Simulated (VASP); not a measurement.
Write the native input for VASP 6.6.1 that does the following.

| Quantity | Value |
| --- | --- |
| Task | single point |
| Functional | PBE |
| Potentials or basis | VASP PAW PBE potentials, release 64 (Li_sv, Nb_sv, O) |
| Cutoff | 520 eV |
| k mesh | 7 × 7 × 7 |
| Occupations | fermi-dirac, width 0.02 eV |
| Spin | no spin polarisation |
| Dipole correction | no |
| Further INCAR settings | ALGO = Normal; EDIFF = 1e-06; NBANDS = 45 |

The structure of LiNbO3 lies in POSCAR:

```
LiNbO3
1.0
    2.5750991265      1.4867341739      4.6217700000
   -2.5750991265      1.4867341739      4.6217700000
    0.0000000000     -2.9734683477      4.6217700000
Li Nb O
2 2 6
Direct
    0.2776613609      0.2776613609      0.2776613609
    0.7776613609      0.7776613609      0.7776613609
   -0.0043676508     -0.0043676508     -0.0043676508
    0.4956323492      0.4956323492      0.4956323492
    0.1025696935      0.3585438109      0.7148927856
    0.7148927856      0.1025696935      0.3585438109
    0.3585438109      0.7148927856      0.1025696935
    0.2148927856      0.8585438109      0.6025696935
    0.8585438109      0.6025696935      0.2148927856
    0.6025696935      0.2148927856      0.8585438109
```

One way to write it, as run:

INCAR

```
PREC     = Accurate       # precision mode
ENCUT    = 520            # plane-wave cutoff, eV
EDIFF    = 1E-6           # SCF threshold, eV
ISMEAR   = -1             # smearing method
SIGMA    = 0.02           # smearing width, eV
LREAL    = F              # projectors in reciprocal space
LASPH    = T              # aspherical terms in the spheres
NELM     = 80             # most SCF steps
ALGO     = Normal         # electronic algorithm
ISIF     = 2              # what is computed and relaxed
LWAVE    = F              # write WAVECAR
LCHARG   = T              # write CHGCAR
GGA      = PE             # functional
LELF     = T              # ELF
LVHAR    = T            
NBANDS   = 45             # bands
```

KPOINTS

```
regular mesh
0
Gamma
  7 7 7
```

Potentials or basis: VASP PAW PBE potentials, release 64 (Li_sv, Nb_sv, O).

Run with:

```bash
$ cat potpaw_PBE.64/Li_sv/POTCAR potpaw_PBE.64/Nb_sv/POTCAR potpaw_PBE.64/O/POTCAR > POTCAR
$ mpirun -np 1 vasp_std > vasp.out
```

Results of the run:

* Largest force: 0.024 eV/Å
* Band gap on the k mesh: 3.56 eV (least direct gap 3.62 eV)

Wall time 3.9 min on 1 thread of Intel(R) Xeon(R) Platinum 8559C (Emerald Rapids), on a shared host, peak memory 0.35 GiB.
